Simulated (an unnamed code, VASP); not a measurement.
**Two plane-wave programs on CdSe**

```
Cd Se
1.0
     0.00000    2.97403    2.97403
     2.97403    0.00000    2.97403
     2.97403    2.97403    0.00000
Cd Se
1 1
Direct
  0.00000 0.00000 0.00000
  0.25000 0.25000 0.25000
```

Change from the starting cell: strained cell.

Alike in both runs: task relaxation of the atoms; functional LDA; k mesh 10 × 10 × 10; occupations gaussian, width 0.02 eV; no spin polarisation.

|  | VASP | unnamed code |
| --- | --- | --- |
| version | VASP 6.6.1 | unnamed code |
| potentials or method | VASP PAW LDA potentials, release 64 (Cd, Se) | scalar-relativistic, plane waves, PAW |
| plane-wave cutoff (eV) | 450 | 420 |
| valence electrons in the cell | 18 | 36 |

The unnamed code gave:

- gap on the k mesh at the Fermi level, each at its own relaxed structure (eV): 0.47

**Question.** What did VASP give for the same quantities?

**Answer.** gap on the k mesh at the Fermi level, each at its own relaxed structure (eV): 0.50.

The unnamed code warns that its potentials were made for another functional, while VASP's fit it. LDA's correlation is that of Perdew and Zunger in VASP and of Perdew and Wang (1992) in the unnamed code. VASP's potentials hold 18 valence electrons a cell and the unnamed code's 36, so a difference there can come from the potentials and not from the codes. The unnamed code's warnings: stress scf threshold loose.

Noted on VASP's run: the relaxation stopped at its first step, so nothing moved.

How long it took:

|  | VASP | unnamed code |
| --- | --- | --- |
| wall time | not given | 1.6 s |
| run on | 1 core | 4 threads |
| processor | Intel Xeon 8259CL | Intel Xeon Platinum 8488C (Sapphire Rapids) |
| launch command | `mpirun -np 1 vasp_std > vasp.out` | `dft run input.yaml --threads 4 --pin off --max-ram 10240MiB --backend cpu --events-out ev --progress --plain --runs-dir out` |

Each time is that of a single run on a host shared with other jobs, which can slow it. The unnamed code's time covers its whole relaxation. The unnamed code was a development build.
